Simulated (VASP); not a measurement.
# BeTe (P6_3/mmc) in VASP: settings compared

The runs below take BeTe through G0W0 quasiparticle levels, with PBEsol, r2SCAN.

Everything below comes from runs of VASP 6.6.1. Logs are shortened: lines on timing, memory, paths and dates and some standing lists are left out, and cuts for length are marked.

### Step 1. The cell of the first run

It takes space group P6_3/mmc (No. 194, hexagonal). The conventional cell has a = 4.031 Å, b = 4.031 Å, c = 8.144 Å, α = 90.00°, β = 90.00°, γ = 120.00°. Within 3.1 Å of Be (site symmetry -6m2) lie 3 Te at 2.33 Å. Within 3.1 Å of Te (site symmetry -6m2) lie 3 Be at 2.33 Å.

### Step 2. G0W0 quasiparticle levels, PBEsol

File POSCAR:

```
BeTe
1.0
    4.0308525024      0.0000000000      0.0000000000
   -2.0154262512      3.4908206659      0.0000000000
    0.0000000000      0.0000000000      8.1440509101
Be Te
2 2
Direct
    0.3333333333      0.6666666667      0.2500000000
    0.6666666667      0.3333333333      0.7500000000
    0.6666666667      0.3333333333      0.2500000000
    0.3333333333      0.6666666667      0.7500000000
```

File INCAR.step1:

```
SYSTEM = BeTe
ALGO = Normal ; EDIFF = 1E-8
ENCUT = 500 ; GGA = PS
ISMEAR = 0 ; LASPH = .TRUE.
LCHARG = .FALSE. ; LREAL = .FALSE.
LWAVE = .TRUE. ; NELM = 100
PREC = Accurate ; SIGMA = 0.01
```

File INCAR.step2:

```
SYSTEM = BeTe
ALGO = Exact ; EDIFF = 1E-8
ENCUT = 500 ; GGA = PS
ISMEAR = 0 ; ISTART = 1
LASPH = .TRUE. ; LCHARG = .FALSE.
LOPTICS = .TRUE. ; LREAL = .FALSE.
LWAVE = .TRUE. ; NBANDS = 38
NELM = 1 ; PREC = Accurate
SIGMA = 0.01
```

File INCAR.step3:

```
SYSTEM = BeTe
ALGO = EVGW0 ; EDIFF = 1E-8
ENCUT = 500 ; ENCUTGW = 60
GGA = PS ; ISMEAR = 0
ISTART = 1 ; LASPH = .TRUE.
LCHARG = .FALSE. ; LREAL = .FALSE.
LWAVE = .FALSE. ; NBANDS = 38
NBANDSGW = 16 ; NELMGW = 1
NOMEGA = 48 ; PREC = Accurate
PRECFOCK = Fast ; SIGMA = 0.01
```

File KPOINTS:

```
k-points
0
G
  3 3 2
  0 0 0
```

Potentials or basis: VASP PAW PBE potentials, release 64 (Be_GW, Te_GW).

Run with:

```
$ cat potpaw_PBE.64/Be_GW/POTCAR potpaw_PBE.64/Te_GW/POTCAR > POTCAR
$ cp INCAR.step1 INCAR
$ mpirun -np 1 vasp_std > vasp.out
$ cp INCAR.step2 INCAR
$ mpirun -np 1 vasp_std > vasp.out
$ cp INCAR.step3 INCAR
$ mpirun -np 1 vasp_std > vasp.out
```

OUTCAR:

```text
SYSTEM = BeTe
   EDIFF = 1E-8
   ENCUT = 500
   ENCUTGW = 60
   GGA = PS
   ISMEAR = 0
   ISTART = 1
   LASPH = .TRUE.
   LREAL = .FALSE.
   NELMGW = 1
   PREC = Accurate
   PRECFOCK = Fast

 ion  position               nearest neighbor table
   1  0.333  0.667  0.250-   3 2.33   3 2.33   3 2.33
   2  0.667  0.333  0.750-   4 2.33   4 2.33   4 2.33
   3  0.667  0.333  0.250-   1 2.33   1 2.33   1 2.33
   4  0.333  0.667  0.750-   2 2.33   2 2.33   2 2.33

  LATTYP: Found a hexagonal cell.
 ALAT       =     4.0308525024
 C/A-ratio  =     2.0204289056

  Lattice vectors:

 A1 = (   4.0308525024,   0.0000000000,   0.0000000000)
 A2 = (  -2.0154262512,   3.4908206659,   0.0000000000)
 A3 = (   0.0000000000,   0.0000000000,   8.1440509101)

Analysis of symmetry for initial positions (statically):
=====================================================================
 Subroutine PRICEL returns:
 Original cell was already a primitive cell.

 Routine SETGRP: Setting up the symmetry group for a
 hexagonal supercell.

 Subroutine GETGRP returns: Found 24 space group operations
 (whereof 12 operations were pure point group operations)
 out of a pool of 24 trial point group operations.

The static configuration has the point symmetry D_3d.
 The point group associated with its full space group is D_6h.

Analysis of symmetry for dynamics (positions and initial velocities):
=====================================================================
 Subroutine PRICEL returns:
 Original cell was already a primitive cell.

 Routine SETGRP: Setting up the symmetry group for a
 hexagonal supercell.

 Subroutine GETGRP returns: Found 24 space group operations
 (whereof 12 operations were pure point group operations)
 out of a pool of 24 trial point group operations.

The dynamic configuration has the point symmetry D_3d.
 The point group associated with its full space group is D_6h.

 Subroutine INISYM returns: Found 24 space group operations
 (whereof 12 operations are pure point group operations),
 and found     1 'primitive' translations

----------------------------------------------------------------------------------------

                                     Primitive cell

  volume of cell :     114.5948

  direct lattice vectors                    reciprocal lattice vectors
     4.030852502  0.000000000  0.000000000     0.248086478  0.143232795  0.000000000
    -2.015426251  3.490820666  0.000000000     0.000000000  0.286465590  0.000000000
     0.000000000  0.000000000  8.144050910     0.000000000  0.000000000  0.122789016

  length of vectors
     4.030852502  4.030852502  8.144050910     0.286465590  0.286465590  0.122789016

  position of ions in fractional coordinates (direct lattice)
     0.333333333  0.666666667  0.250000000
     0.666666667  0.333333333  0.750000000
     0.666666667  0.333333333  0.250000000
     0.333333333  0.666666667  0.750000000

  ion indices of the primitive-cell ions
   primitive index   ion index
                 1           1
                 2           2
                 3           3
                 4           4

----------------------------------------------------------------------------------------

 KPOINTS: k-points

Automatic generation of k-mesh.
 Grid dimensions read from file:
 generate k-points for:    3    3    2

 Generating k-lattice:

  Cartesian coordinates                     Fractional coordinates (reciprocal lattice)
     0.082695493  0.047744265  0.000000000     0.333333333  0.000000000  0.000000000
     0.000000000  0.095488530  0.000000000     0.000000000  0.333333333  0.000000000
     0.000000000  0.000000000  0.061394508     0.000000000  0.000000000  0.500000000

  Length of vectors
     0.095488530  0.095488530  0.061394508

  Shift w.r.t. Gamma in fractional coordinates (k-lattice)
     0.000000000  0.000000000  0.000000000

 Subroutine IBZKPT returns following result:
 ===========================================

 Found      6 irreducible k-points:

 Following reciprocal coordinates:
            Coordinates               Weight
  0.000000  0.000000  0.000000      1.000000
  0.333333  0.000000  0.000000      6.000000
  0.333333  0.333333  0.000000      2.000000
  0.000000  0.000000  0.500000      1.000000
  0.333333  0.000000  0.500000      6.000000
  0.333333  0.333333  0.500000      2.000000
   k-points           NKPTS =      6   k-points in BZ     NKDIM =     18   number of bands    NBANDS=     38
   number of dos      NEDOS =    301   number of ions     NIONS =      4
   total plane-waves  NPLWV =  54000
   dimension x,y,z NGX =    30 NGY =   30 NGZ =   60
   dimension x,y,z NGXF=    60 NGYF=   60 NGZF=  120
   ions per type =               2   2
   NGX,Y,Z   is equivalent  to a cutoff of  12.37, 12.37, 12.25 a.u.
   NGXF,Y,Z  is equivalent  to a cutoff of  24.75, 24.75, 24.50 a.u.
 SYSTEM =  BeTe
   PREC   = accura    normal or accurate (medium, high low for compatibility)
   ISTART =      1    job   : 0-new  1-cont  2-samecut
   ICHARG =      0    charge: 1-file 2-atom 10-const
   ISPIN  =      1    spin polarized calculation?
   LNONCOLLINEAR =      F non collinear calculations
   LSORBIT =      F    spin-orbit coupling
   LASPH  =      T    aspherical Exc in radial PAW
   ENCUT  =  500.0 eV  36.75 Ry    6.06 a.u.   7.35  7.35 14.85*2*pi/ulx,y,z
   NELM   =     60;   NELMIN=  2; NELMDL=  0     # of ELM steps
   EDIFF  = 0.1E-07   stopping-criterion for ELM
   LREAL  =      F    real-space projection
   EDIFFG = 0.1E-06   stopping-criterion for IOM
   NSW    =      0    number of steps for IOM
   IBRION =     -1    ionic relax: 0-MD 1-quasi-New 2-CG
   NFREE  =      0    steps in history (QN), initial steepest desc. (CG)
   ISIF   =      0    stress and relaxation
   ISYM   =      3    0-nonsym 1-usesym 2-fastsym
   POTIM  = 0.5000    time-step for ionic-motion
   TEBEG  =    0.0;   TEEND  =   0.0 temperature during run
   PSTRESS=    0.0 pullay stress
   NELECT =      16.0000    total number of electrons
   NUPDOWN=      -1.0000    fix difference up-down
   EMIN   =  10.00;   EMAX   =-10.00  energy-range for DOS
   EFERMI =   0.00;   METHOD = LEGACY
   ISMEAR =     0;   SIGMA  =   0.01  broadening in eV -4-tet -1-fermi 0-gaus
   EFERMI_NEDOS =   21; number of points for ismear=-14 and -15
   IALGO  =     38    algorithm
   IMIX   =      4    mixing-type and parameters
     AMIX     =   0.40;   BMIX     =  1.00
     AMIX_MAG =   1.60;   BMIX_MAG =  1.00
  volume/ion in A,a.u.               =      28.65       193.33
  Fermi-wavevector in a.u.,A,eV,Ry     =   0.849298  1.604940  9.813967  0.721306
  Thomas-Fermi vector in A             =   1.965096
   LORBIT       =      0    0 simple, 1 ext, 2 COOP (PROOUT), +10 PAW based schemes
   GGA     = PS    functional components
   LHFCALC =     T    Hartree Fock is set to
   PRECFOCK=fast      Normal, Fast or Accurate (Low or Medium for compatibility)
   ENCUT4O =  -1.0   cutoff for four orbital integrals eV
   NKREDX  =     1    reduce k-point grid by
   NKREDY  =     1    reduce k-point grid by
   NKREDZ  =     1    reduce k-point grid by
   AEXX    =    1.0000 exact exchange contribution
   HFSCREEN=    0.0000 screening length (either q_TF or 0.3 A-1)
   HFSCREENC=   0.0000 screening length for correlation (either q_TF or 0.3 A-1)
   ENCUTFOCK=  -1.0 apply spherical cutoff to Coloumb kernel
   IVDW    =     0    specifies the selected vdW correction
   LEPSILON=     F    determine dielectric tensor
   LRPA    =     F    only Hartree local field effects (RPA)
   LRPAFORCE           =     F    calculate RPA forces
   ENCUTGW             =  60.0    cutoff for response function in eV
   ENCUTGWSOFT         =  48.0    soft cutoff for Coulomb kernel in GW response function in eV
   ENCUTLF             =  -1.0    cutoff for local field effects
   NELMGW              =     1    number of iterations in solving QP/BSE equation
   NELMHF              =     1    number of iterations in the inner HF iteration
   NKREDLFX            =     1    NKREDLFY  =   1   NKREDLFZ  =   1
 non-spin polarized calculation
 Gauss-broadening in eV      SIGMA  =   0.01
  energy-cutoff  :      500.00
  volume of cell :      114.59
 maximum number of plane-waves:      2951
 NGX is ok and might be reduce to    30
  NGX = 16; NGY = 16; NGZ = 32
   NGX = 15   NGY = 15   NGZ = 29
 maximum number of plane-waves:       137
 NGX is ok and might be reduce to    10

 QP shifts <psi_nk| G(iteration)W_0 |psi_nk>: iteration 1
 for sc-GW calculations column KS-energies equals QP-energies in previous step
 and V_xc(KS)=  KS-energies - (<T + V_ion + V_H > + <T+V_H+V_ion>^1  + <V_x>^1)

 k-point   1 :       0.0000    0.0000    0.0000
  band No.  KS-energies  QP-energies   sigma(KS)   V_xc(KS)     V^pw_x(r,r')   Z            occupation Imag(sigma)

      1      -9.0748      -9.1897     -11.1557     -10.9853     -17.4824       0.6742       2.0000       1.2134
      2      -8.7771      -8.8540     -11.3418     -11.2304     -17.5497       0.6902       2.0000       1.1254
      3      -0.9937      -1.3349      -9.0380      -8.5523     -12.0982       0.7025       2.0000       0.2155
      4       1.3731       1.2924     -10.0291      -9.9215     -12.3352       0.7505       2.0000       0.0913
      5       1.3883       1.3574     -11.0380     -10.9977     -13.4537       0.7670       2.0000       0.0830
      6       1.3883       1.3574     -11.0380     -10.9977     -13.4537       0.7670       2.0000       0.0830
[... 8 lines left out ...]
     15       7.5027       8.3482      -7.0592      -8.1671      -3.7889       0.7632       0.0000      -0.1024
     16       8.3921       9.3532      -7.1753      -8.5234      -2.7630       0.7129       0.0000      -0.2503

 k-point   2 :       0.3333    0.0000    0.0000
  band No.  KS-energies  QP-energies   sigma(KS)   V_xc(KS)     V^pw_x(r,r')   Z            occupation Imag(sigma)

      1      -8.3988      -8.4665     -11.3672     -11.2656     -17.3757       0.6658       2.0000       1.0257
      2      -8.1910      -8.2299     -11.5132     -11.4556     -17.4333       0.6738       2.0000       0.9756
      3      -1.7859      -2.1260     -10.4883     -10.0150     -13.5417       0.7187       2.0000       0.1655
      4      -1.5989      -1.9069     -10.6083     -10.1836     -13.5978       0.7251       2.0000       0.1544
      5       0.1117      -0.1462      -9.1930      -8.8387     -11.7399       0.7279       2.0000       0.1358
      6       0.2557       0.1174     -10.8017     -10.6182     -13.3846       0.7536       2.0000       0.1021
[... 8 lines left out ...]
     15       9.9293      10.6110      -5.7275      -6.6097      -1.7381       0.7728       0.0000      -0.2509
     16      10.1075      11.5628      -7.7935      -9.7194      -4.0075       0.7557       0.0000      -0.2342

 k-point   3 :       0.3333    0.3333    0.0000
  band No.  KS-energies  QP-energies   sigma(KS)   V_xc(KS)     V^pw_x(r,r')   Z            occupation Imag(sigma)

      1      -7.8780      -7.8842     -11.5984     -11.5896     -17.3750       0.7017       2.0000       0.9522
      2      -7.8780      -7.8842     -11.5984     -11.5896     -17.3750       0.7017       2.0000       0.9522
      3      -1.9868      -2.3832     -10.6159     -10.0620     -13.8071       0.7156       2.0000       0.1744
      4      -1.9868      -2.3832     -10.6159     -10.0620     -13.8071       0.7156       2.0000       0.1744
      5      -1.6678      -1.9667     -10.2082      -9.7964     -13.0981       0.7260       2.0000       0.1491
      6      -1.3411      -1.5965     -10.4277     -10.0795     -13.2452       0.7337       2.0000       0.1372
[... 34 lines left out ...]
      1      -8.2979      -8.3485     -11.4299     -11.3546     -17.4020       0.6720       2.0000       1.0006
      2      -8.2979      -8.3485     -11.4299     -11.3546     -17.4020       0.6720       2.0000       1.0006
      3      -1.7261      -2.0546     -10.5063     -10.0513     -13.5484       0.7220       2.0000       0.1652
      4      -1.7261      -2.0546     -10.5063     -10.0513     -13.5484       0.7220       2.0000       0.1652
      5       0.3661       0.2467     -10.8582     -10.7003     -13.4139       0.7566       2.0000       0.0989
      6       0.3661       0.2467     -10.8582     -10.7003     -13.4139       0.7566       2.0000       0.0989
[... 8 lines left out ...]
     15      10.2468      11.7205      -7.8321      -9.7843      -4.0208       0.7549       0.0000      -0.2437
     16      10.2468      11.7205      -7.8321      -9.7843      -4.0208       0.7549       0.0000      -0.2437

 k-point   6 :       0.3333    0.3333    0.5000
  band No.  KS-energies  QP-energies   sigma(KS)   V_xc(KS)     V^pw_x(r,r')   Z            occupation Imag(sigma)

      1      -7.8772      -7.8839     -11.6008     -11.5912     -17.3752       0.7005       2.0000       0.9489
      2      -7.8772      -7.8839     -11.6008     -11.5912     -17.3752       0.7005       2.0000       0.9489
      3      -2.0260      -2.4248     -10.5693     -10.0086     -13.7924       0.7112       2.0000       0.1825
      4      -2.0260      -2.4248     -10.5693     -10.0086     -13.7924       0.7112       2.0000       0.1825
      5      -1.5121      -1.7921     -10.3059      -9.9232     -13.1580       0.7316       2.0000       0.1434
      6      -1.5121      -1.7921     -10.3059      -9.9232     -13.1580       0.7316       2.0000       0.1434
[... 8 lines left out ...]
     15       9.7998      11.1338      -8.0165      -9.7716      -4.1727       0.7601       0.0000      -0.2957
     16       9.7998      11.1338      -8.0165      -9.7716      -4.1727       0.7601       0.0000      -0.2957
```

Run time: 7.4 min. Hardware: 1 thread of Intel Xeon 6975P-C (Granite Rapids), shared host; peak memory 1.5 GiB.

Results:

```yaml
Quasiparticle_gap: 3.43 eV
Least_direct_quasiparticle_gap: 3.59 eV
Band_gap_of_the_starting_levels_on_the_mesh: 2.70 eV
Least_direct_gap_of_the_starting_levels_on_the_mesh: 2.83 eV
```

Caveat: the k points lie up to 0.60 Å⁻¹ apart; bands, screening cutoff and mesh are small and nothing is extrapolated, so the quasiparticle values aren't converged; spin-orbit coupling is left out, which moves the levels of the heavy elements.

[end of part 1 of 2]
